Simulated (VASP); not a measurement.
# Ti2C (Fd-3m) in VASP: a series of runs

Runs on Ti2C. Level: LDA. Tasks: single point.

Program: VASP 6.6.1. These are calculated values, not measurements. Logs are shortened: lines on timing, memory, paths and dates and some standing lists are left out, and cuts for length are marked.

## Step 1: The cell of the first run

The structure is cubic, space group Fd-3m (No. 227). The conventional cell has a = 8.625 Å, b = 8.625 Å, c = 8.625 Å, α = 90.00°, β = 90.00°, γ = 90.00°. Within 3.2 Å of Ti (site symmetry 3m) lie 3 C at 2.11 Å and 12 Ti at 2.90 to 3.20 Å. C (site symmetry -3m) has 6 Ti at 2.11 Å within 2.8 Å.

## Step 2: Single point, LDA

The input, INCAR:

```
  PREC = Accurate
  ENCUT = 600
  EDIFF = 1E-6
  ISMEAR = 0
  SIGMA = 0.1
  LREAL = False
  LASPH = True
  NELM = 120
  ALGO = Normal
  ISIF = 2
  LWAVE = False
  LCHARG = False
  NBANDS = 68
  GGA_COMPAT = False
```

The input, KPOINTS:

```
regular mesh
0
Gamma
  4 4 4
```

The input, POSCAR:

```
Ti2C
1.0
    0.0000000000      4.3124976225      4.3124976225
    4.3124976225      0.0000000000      4.3124976225
    4.3124976225      4.3124976225      0.0000000000
Ti C
8 4
Direct
    0.8568108600      0.3810630500      0.3810630500
    0.3810630500      0.3810630500      0.3810630500
    0.3810630500      0.3810630500      0.8568108600
    0.8689369500      0.3931891400      0.8689369500
    0.8689369500      0.8689369500      0.8689369500
    0.3931891400      0.8689369500      0.8689369500
    0.8689369500      0.8689369500      0.3931891400
    0.3810630500      0.8568108600      0.3810630500
    0.6250000000      0.6250000000      0.6250000000
    0.1250000000      0.6250000000      0.6250000000
    0.6250000000      0.6250000000      0.1250000000
    0.6250000000      0.1250000000      0.6250000000
```

Potentials or basis: VASP PAW LDA potentials, release 64 (Ti_sv, C).

On the command line:

```sh
$ cat potpaw_LDA.64/Ti_sv/POTCAR potpaw_LDA.64/C/POTCAR > POTCAR
$ mpirun -np 1 vasp_std > vasp.out
```

OUTCAR:

```text
PREC = Accurate
   ENCUT = 600
   EDIFF = 1E-6
   ISMEAR = 0
   LREAL = False
   LASPH = True
   NELM = 120
   ISIF = 2

 ion  position               nearest neighbor table
   1  0.857  0.381  0.381-   9 2.11  11 2.11  12 2.11   2 2.90   3 2.90   8 2.90
   2  0.381  0.381  0.381-  10 2.11  11 2.11  12 2.11   1 2.90   3 2.90   8 2.90
   3  0.381  0.381  0.857-   9 2.11  10 2.11  12 2.11   1 2.90   2 2.90   8 2.90
   4  0.869  0.393  0.869-   9 2.11  10 2.11  11 2.11   5 2.90   6 2.90   7 2.90
   5  0.869  0.869  0.869-  10 2.11  11 2.11  12 2.11   4 2.90   6 2.90   7 2.90
   6  0.393  0.869  0.869-   9 2.11  11 2.11  12 2.11   4 2.90   5 2.90   7 2.90
   7  0.869  0.869  0.393-   9 2.11  10 2.11  12 2.11   4 2.90   5 2.90   6 2.90
   8  0.381  0.857  0.381-   9 2.11  10 2.11  11 2.11   1 2.90   2 2.90   3 2.90
   9  0.625  0.625  0.625-   1 2.11   3 2.11   4 2.11   6 2.11   7 2.11   8 2.11
  10  0.125  0.625  0.625-   2 2.11   5 2.11   4 2.11   3 2.11   7 2.11   8 2.11
  11  0.625  0.625  0.125-   2 2.11   5 2.11   4 2.11   1 2.11   6 2.11   8 2.11
  12  0.625  0.125  0.625-   2 2.11   5 2.11   3 2.11   1 2.11   6 2.11   7 2.11

  LATTYP: Found a face centered cubic cell.
 ALAT       =     8.6249952450

  Lattice vectors:

 A1 = (   0.0000000000,   4.3124976225,   4.3124976225)
 A2 = (   4.3124976225,   0.0000000000,   4.3124976225)
 A3 = (   4.3124976225,   4.3124976225,   0.0000000000)

Analysis of symmetry for initial positions (statically):
=====================================================================
 Subroutine PRICEL returns:
 Original cell was already a primitive cell.

 Routine SETGRP: Setting up the symmetry group for a
 face centered cubic supercell.

 Subroutine GETGRP returns: Found 48 space group operations
 (whereof 24 operations were pure point group operations)
 out of a pool of 48 trial point group operations.

The static configuration has the point symmetry T_d .
 The point group associated with its full space group is O_h .

Analysis of symmetry for dynamics (positions and initial velocities):
=====================================================================
 Subroutine PRICEL returns:
 Original cell was already a primitive cell.

 Routine SETGRP: Setting up the symmetry group for a
 face centered cubic supercell.

 Subroutine GETGRP returns: Found 48 space group operations
 (whereof 24 operations were pure point group operations)
 out of a pool of 48 trial point group operations.

The dynamic configuration has the point symmetry T_d .
 The point group associated with its full space group is O_h .

 Subroutine INISYM returns: Found 48 space group operations
 (whereof 24 operations are pure point group operations),
 and found     1 'primitive' translations

----------------------------------------------------------------------------------------

                                     Primitive cell

  volume of cell :     160.4045

  direct lattice vectors                    reciprocal lattice vectors
     0.000000000  4.312497622  4.312497622    -0.115942093  0.115942093  0.115942093
     4.312497622  0.000000000  4.312497622     0.115942093 -0.115942093  0.115942093
     4.312497622  4.312497622  0.000000000     0.115942093  0.115942093 -0.115942093

  length of vectors
     6.098792625  6.098792625  6.098792625     0.200817596  0.200817596  0.200817596

  position of ions in fractional coordinates (direct lattice)
     0.856810860  0.381063050  0.381063050
     0.381063050  0.381063050  0.381063050
     0.381063050  0.381063050  0.856810860
     0.868936950  0.393189140  0.868936950
     0.868936950  0.868936950  0.868936950
     0.393189140  0.868936950  0.868936950
     0.868936950  0.868936950  0.393189140
     0.381063050  0.856810860  0.381063050
     0.625000000  0.625000000  0.625000000
     0.125000000  0.625000000  0.625000000
     0.625000000  0.625000000  0.125000000
     0.625000000  0.125000000  0.625000000

  ion indices of the primitive-cell ions
   primitive index   ion index
                 1           1
                 2           2
                 3           3
                 4           4
                 5           5
                 6           6
                 7           7
                 8           8
                 9           9
                10          10
                11          11
                12          12

----------------------------------------------------------------------------------------

 KPOINTS: regular mesh

Automatic generation of k-mesh.
 Grid dimensions read from file:
 generate k-points for:    4    4    4

 Generating k-lattice:

  Cartesian coordinates                     Fractional coordinates (reciprocal lattice)
    -0.028985523  0.028985523  0.028985523     0.250000000  0.000000000  0.000000000
     0.028985523 -0.028985523  0.028985523     0.000000000  0.250000000  0.000000000
     0.028985523  0.028985523 -0.028985523     0.000000000  0.000000000  0.250000000

  Length of vectors
     0.050204399  0.050204399  0.050204399

  Shift w.r.t. Gamma in fractional coordinates (k-lattice)
     0.000000000  0.000000000  0.000000000

 Subroutine IBZKPT returns following result:
 ===========================================

 Found      8 irreducible k-points:

 Following reciprocal coordinates:
            Coordinates               Weight
  0.000000  0.000000  0.000000      1.000000
  0.250000  0.000000  0.000000      8.000000
  0.500000  0.000000  0.000000      4.000000
  0.250000  0.250000  0.000000      6.000000
  0.500000  0.250000  0.000000     24.000000
 -0.250000  0.250000  0.000000     12.000000
  0.500000  0.500000  0.000000      3.000000
 -0.250000  0.500000  0.250000      6.000000
   k-points           NKPTS =      8   k-points in BZ     NKDIM =      8   number of bands    NBANDS=     68
   number of dos      NEDOS =    301   number of ions     NIONS =     12
   total plane-waves  NPLWV = 125000
   dimension x,y,z NGX =    50 NGY =   50 NGZ =   50
   dimension x,y,z NGXF=   100 NGYF=  100 NGZF=  100
   ions per type =               8   4
   NGX,Y,Z   is equivalent  to a cutoff of  13.63, 13.63, 13.63 a.u.
   NGXF,Y,Z  is equivalent  to a cutoff of  27.26, 27.26, 27.26 a.u.
 SYSTEM =  unknown system
   PREC   = accura    normal or accurate (medium, high low for compatibility)
   ISTART =      0    job   : 0-new  1-cont  2-samecut
   ICHARG =      2    charge: 1-file 2-atom 10-const
   ISPIN  =      1    spin polarized calculation?
   LNONCOLLINEAR =      F non collinear calculations
   LSORBIT =      F    spin-orbit coupling
   LASPH  =      T    aspherical Exc in radial PAW
   ENCUT  =  600.0 eV  44.10 Ry    6.64 a.u.  12.18 12.18 12.18*2*pi/ulx,y,z
   NELM   =    120;   NELMIN=  2; NELMDL= -5     # of ELM steps
   EDIFF  = 0.1E-05   stopping-criterion for ELM
   LREAL  =      F    real-space projection
   EDIFFG = 0.1E-04   stopping-criterion for IOM
   NSW    =      0    number of steps for IOM
   IBRION =     -1    ionic relax: 0-MD 1-quasi-New 2-CG
   NFREE  =      0    steps in history (QN), initial steepest desc. (CG)
   ISIF   =      2    stress and relaxation
   ISYM   =      2    0-nonsym 1-usesym 2-fastsym
   POTIM  = 0.5000    time-step for ionic-motion
   TEBEG  =    0.0;   TEEND  =   0.0 temperature during run
   PSTRESS=    0.0 pullay stress
   NELECT =     112.0000    total number of electrons
   NUPDOWN=      -1.0000    fix difference up-down
   EMIN   =  10.00;   EMAX   =-10.00  energy-range for DOS
   EFERMI =   0.00;   METHOD = LEGACY
   ISMEAR =     0;   SIGMA  =   0.10  broadening in eV -4-tet -1-fermi 0-gaus
   EFERMI_NEDOS =   21; number of points for ismear=-14 and -15
   IALGO  =     38    algorithm
   IMIX   =      4    mixing-type and parameters
     AMIX     =   0.40;   BMIX     =  1.00
     AMIX_MAG =   1.60;   BMIX_MAG =  1.00
  volume/ion in A,a.u.               =      13.37        90.21
  Fermi-wavevector in a.u.,A,eV,Ry     =   1.452363  2.744569 28.699579  2.109360
  Thomas-Fermi vector in A             =   2.569754
   LORBIT       =      0    0 simple, 1 ext, 2 COOP (PROOUT), +10 PAW based schemes
   GGA     = CA    functional components
   LHFCALC =     F    Hartree Fock is set to
   AEXX    =    0.0000 exact exchange contribution
   IVDW    =     0    specifies the selected vdW correction
   LEPSILON=     F    determine dielectric tensor
   LRPA    =     F    only Hartree local field effects (RPA)
 non-spin polarized calculation
 Gauss-broadening in eV      SIGMA  =   0.10
  energy-cutoff  :      600.00
  volume of cell :      160.40
 maximum number of plane-waves:      5361
 NGX is ok and might be reduce to    50

 number of electron     111.9999995 magnetization

 Free energy of the ion-electron system (eV)
  ---------------------------------------------------
  ext. energy  EPLUGINS =         0.00000000
  ---------------------------------------------------
  free energy    TOTEN  =      -117.24496832 eV

  energy without entropy =     -117.21651828  energy(sigma->0) =     -117.23074330

 E-fermi :   8.0008     XC(G=0): -12.0152

 val. band max:        7.9680448010   @ k =   0.2500   0.0000   0.0000
 cond. band min:       8.0639830474   @ k =   0.5000   0.2500   0.0000
 fundamental gap:      0.0959382463
 Fermi energy:         8.0007658404

 k-point     1 :       0.0000    0.0000    0.0000
  band No.  band energies     occupation
      1     -48.0871      2.00000
      2     -48.0093      2.00000
      3     -47.9987      2.00000
      4     -47.9987      2.00000
      5     -47.9987      2.00000
      6     -47.9731      2.00000
[... 60 lines left out ...]
     67      10.8125      0.00000
     68      10.8368      0.00000

 k-point     2 :       0.2500    0.0000    0.0000
  band No.  band energies     occupation
      1     -48.0764      2.00000
      2     -48.0163      2.00000
      3     -48.0014      2.00000
      4     -47.9950      2.00000
      5     -47.9950      2.00000
      6     -47.9769      2.00000
[... 60 lines left out ...]
     67      10.4193      0.00000
     68      10.5551      0.00000

 k-point     3 :       0.5000    0.0000    0.0000
  band No.  band energies     occupation
      1     -48.0584      2.00000
      2     -48.0342      2.00000
      3     -48.0002      2.00000
      4     -47.9860      2.00000
      5     -47.9860      2.00000
      6     -47.9859      2.00000
[... 60 lines left out ...]
     67       9.9672      0.00000
     68       9.9720      0.00000

 k-point     4 :       0.2500    0.2500    0.0000
  band No.  band energies     occupation
      1     -48.0727      2.00000
      2     -48.0145      2.00000
      3     -47.9988      2.00000
      4     -47.9988      2.00000
      5     -47.9981      2.00000
      6     -47.9831      2.00000
[... 60 lines left out ...]
     67      10.3857      0.00000
     68      10.4068      0.00000

 k-point     5 :       0.5000    0.2500    0.0000
  band No.  band energies     occupation
      1     -48.0539      2.00000
      2     -48.0290      2.00000
      3     -48.0070      2.00000
      4     -47.9951      2.00000
      5     -47.9913      2.00000
      6     -47.9841      2.00000
[... 60 lines left out ...]
     67      10.1254      0.00000
     68      10.1743      0.00000

 k-point     6 :      -0.2500    0.2500    0.0000
  band No.  band energies     occupation
      1     -48.0614      2.00000
      2     -48.0234      2.00000
      3     -48.0095      2.00000
      4     -47.9927      2.00000
      5     -47.9860      2.00000
      6     -47.9859      2.00000
[... 60 lines left out ...]
     67      10.1568      0.00000
     68      10.2879      0.00000

 k-point     7 :       0.5000    0.5000    0.0000
  band No.  band energies     occupation
      1     -48.0396      2.00000
      2     -48.0396      2.00000
      3     -47.9989      2.00000
      4     -47.9989      2.00000
      5     -47.9948      2.00000
      6     -47.9948      2.00000
[... 60 lines left out ...]
     67       9.8891      0.00000
     68      10.0398      0.00000

 k-point     8 :      -0.2500    0.5000    0.2500
  band No.  band energies     occupation
      1     -48.0386      2.00000
      2     -48.0386      2.00000
      3     -48.0070      2.00000
      4     -48.0070      2.00000
      5     -47.9827      2.00000
      6     -47.9827      2.00000
[... 60 lines left out ...]
     67       9.9406      0.00000
     68       9.9406      0.00000

------------------------ aborting loop because EDIFF is reached ----------------------------------------

  FORCE on cell =-STRESS in cart. coord.  units (eV):
  Direction    XX          YY          ZZ          XY          YZ          ZX
  --------------------------------------------------------------------------------------
  -------------------------------------------------------------------------------------
  Total       -8.7760082     -8.7760082     -8.7760082     -0.0000000     -0.0000000      0.0000000
  in kB      -87.6578879    -87.6578879    -87.6578879     -0.0000000     -0.0000000      0.0000000
  external PRESSURE =     -87.6578879 kB  Pullay stress =       0.0000000 kB

 VOLUME and BASIS-vectors are now :
 -----------------------------------------------------------------------------
  energy-cutoff  :      600.00
  volume of cell :      160.40
      direct lattice vectors                 reciprocal lattice vectors
     0.000000000  4.312497622  4.312497622    -0.115942093  0.115942093  0.115942093
     4.312497622  0.000000000  4.312497622     0.115942093 -0.115942093  0.115942093
     4.312497622  4.312497622  0.000000000     0.115942093  0.115942093 -0.115942093

 POSITION                                       TOTAL-FORCE (eV/Angst)
 -----------------------------------------------------------------------------------
      3.28667      5.33833      5.33833         0.238007     -0.238007     -0.238007
      3.28667      3.28667      3.28667         0.238007      0.238007      0.238007
      5.33833      5.33833      3.28667        -0.238007     -0.238007      0.238007
      5.44292      7.49458      5.44292         0.238007     -0.238007      0.238007
      7.49458      7.49458      7.49458        -0.238007     -0.238007     -0.238007
      7.49458      5.44292      5.44292        -0.238007      0.238007      0.238007
      5.44292      5.44292      7.49458         0.238007      0.238007     -0.238007
      5.33833      3.28667      5.33833        -0.238007      0.238007     -0.238007
      5.39062      5.39062      5.39062         0.000000      0.000000      0.000000
      5.39062      3.23437      3.23437         0.000000      0.000000      0.000000
      3.23437      3.23437      5.39062         0.000000      0.000000      0.000000
      3.23437      5.39062      3.23437         0.000000      0.000000      0.000000
 -----------------------------------------------------------------------------------
    total drift:                                0.000000      0.000000      0.000000

  FREE ENERGIE OF THE ION-ELECTRON SYSTEM (eV)
  ---------------------------------------------------
  free  energy   TOTEN  =      -117.2449683157 eV

  energy  without entropy=     -117.2165182831  energy(sigma->0) =     -117.23074330
```

It took 4.1 min on 1 thread of Oxide Virtual Turin-like, shared host; peak memory 0.27 GiB.

What came out:

```yaml
Free_energy: -117.2450 eV
Pressure: -8.8 GPa
Largest_force: 0.412 eV/Å
Band_gap_on_the_k_mesh: zero (bands 56 and 57 overlap by 0.19 eV)
```

Forces on the atoms (eV/Å):
```
Ti   0.238 -0.238 -0.238
Ti   0.238  0.238  0.238
Ti  -0.238 -0.238  0.238
Ti   0.238 -0.238  0.238
Ti  -0.238 -0.238 -0.238
Ti  -0.238  0.238  0.238
Ti   0.238  0.238 -0.238
Ti  -0.238  0.238 -0.238
C    0.000  0.000  0.000
C    0.000  0.000  0.000
C    0.000  0.000  0.000
C    0.000  0.000  0.000
```

Caveat: the cell stands under tension.

(Continued in part 2 of 2.)

The gap in the log of VASP goes by the Fermi energy; the results here count the filled bands.